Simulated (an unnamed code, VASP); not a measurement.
# Al5Si3 in VASP and in the unnamed code

```
Si Al
1.0
    -4.78137    0.00000    0.00000
     2.34775    6.77761    0.00000
     0.00000    0.00000  -19.72986
Si Al
6 10
Cartesian
  -2.0941 6.5124 -16.7522
  -1.9291 0.1683 -16.9153
  -0.9496 1.1085 -13.7633
  -2.9997 3.7438 -15.7601
  -0.6846 5.5849 -13.5569
  -0.7369 3.5714 -18.0181
  1.4003 4.7001 -18.0373
  -0.9035 1.0075 -19.2922
  -1.3376 2.0594 -15.8111
  1.7341 5.5567 -15.2822
  -3.3200 1.1530 -14.7175
  -3.4817 2.0274 -18.2876
  -0.5485 6.1675 -19.1481
  -1.3174 4.5059 -15.8379
  0.4139 3.2374 -13.6715
  -1.8553 3.1234 -13.5241
```

Alike in both runs: task single point; functional PBEsol; k mesh 5 × 3 × 1; occupations fermi-dirac, width 0.1 eV; no spin polarisation.

|  | VASP | unnamed code |
| --- | --- | --- |
| version | VASP 6.6.1 | unnamed code |
| potentials or method | VASP PAW PBE potentials, release 64 (Si, Al) | PAW, plane waves, scalar-relativistic |
| plane-wave cutoff (eV) | 400 | 420 |
| valence electrons in the cell | 54 | 54 |

The unnamed code gave:

- rms of the force components (eV/Å): 4.577

Question: What did VASP give for the same quantities?

Answer: rms of the force components (eV/Å): 4.596.

VASP's potentials were made for PBE, not for PBEsol.

Run times:

- unnamed code: 11 s of wall time on 2 threads of an Arm Neoverse V1, started by `dft run input.yaml --threads 2 --pin off --max-ram 5120MiB --backend cpu --events-out ev --progress --plain --runs-dir out`.

Each time is that of a single run on a shared host, so it is rough. A run may also have computed things that aren't shown. The unnamed code was a development build.
